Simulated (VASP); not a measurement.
A run of VASP 6.6.1 is set up as follows.

INCAR

```
SYSTEM = SnO2
  PREC = Accurate
  ENCUT = 520
  EDIFF = 1E-7
  ISMEAR = -1
  SIGMA = 0.02
  LREAL = .FALSE.
  LASPH = .TRUE.
  NELM = 60
  ALGO = Normal
  ISIF = 2
  LWAVE = .FALSE.
  LCHARG = .FALSE.
  LDIPOL = .TRUE.
  IDIPOL = 3
  DIPOL = 0.5 0.5 0.312
  GGA = PE
  NBANDS = 20
```

KPOINTS

```
Automatic mesh
0
G
  12 12 1
  0 0 0
```

Contents of POSCAR:

```
SnO2
1.0
    3.0314776121      0.0000000000      0.0000000000
   -1.5157388060      2.6253366231      0.0000000000
    0.0000000000      0.0000000000     28.8864204808
Sn O
1 2
Direct
    0.3333333333      0.6666666667      0.3115650832
    0.6666666667      0.3333333333      0.3534861056
    0.6666666667      0.3333333333      0.2696440608
```

Potentials or basis: VASP PAW PBE potentials, release 64 (Sn_d, O).

Command:

```console
$ cat potpaw_PBE.64/Sn_d/POTCAR potpaw_PBE.64/O/POTCAR > POTCAR
$ mpirun -np 1 vasp_std > vasp.out
```

Q: Predict the band gap on the k mesh.

A: 0.77 eV, indirect (least direct gap 1.54 eV).

Q: Estimate the largest force.

A: 0.736 eV/Å.

Forces in eV/Å, atoms in the order of the input:
```
Sn   0.000  0.000  0.000
O    0.000  0.000  0.736
O    0.000  0.000 -0.736
```

Caveat: the cell differs from its parent crystal (strain -1.0%); spin-orbit coupling is left out, which moves the levels of the heavy elements.

Time and hardware: the PBE single point behind this (3 atoms in its input) took 52 s (wall time) on one MPI rank of Intel Xeon 6975P-C (Granite Rapids). The host was shared, so the time is rough.
